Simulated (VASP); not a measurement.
A run of VASP 6.6.1:

File INCAR:

```
SYSTEM = Hf4Si
PREC = Accurate
ENCUT = 500
EDIFF = 1E-6
ISMEAR = 0
SIGMA = 0.2
LREAL = .FALSE.
LASPH = .TRUE.
NELM = 120
ALGO = Normal
ISIF = 2
LWAVE = .FALSE.
LCHARG = .FALSE.
GGA = PE
NBANDS = 30
GGA_COMPAT = .FALSE.
```

File KPOINTS:

```
regular mesh
0
G
  4 4 3
  0 0 0
```

Contents of POSCAR:

```
Hf4Si
1.0
    4.2728850730      0.0000000000      0.0000000000
    0.0000000000      4.2728850730      0.0000000000
    0.0000000000      0.0000000000      6.3158848179
Hf Si
4 1
Direct
    0.0000000000      0.5000000000      0.2413008314
    0.5000000000      0.0000000000      0.2413008314
    0.0000000000      0.5000000000      0.7586991686
    0.5000000000      0.0000000000      0.7586991686
    0.5000000000      0.5000000000      0.5000000000
```

Potentials or basis: VASP PAW PBE potentials, release 64 (Hf_pv, Si).

Command:

```console
$ cat potpaw_PBE.64/Hf_pv/POTCAR potpaw_PBE.64/Si/POTCAR > POTCAR
$ mpirun -np 1 vasp_std > vasp.out
```

Hardware: 1 thread of Intel(R) Xeon(R) Processor (Emerald Rapids), with other jobs on the host.

Question: How long does it take, and how much memory?

Answer: It took 29 s on 1 thread of Intel(R) Xeon(R) Processor (Emerald Rapids) (shared host), peak memory 0.22 GiB. Counts: scf iterations 13, k points 12.
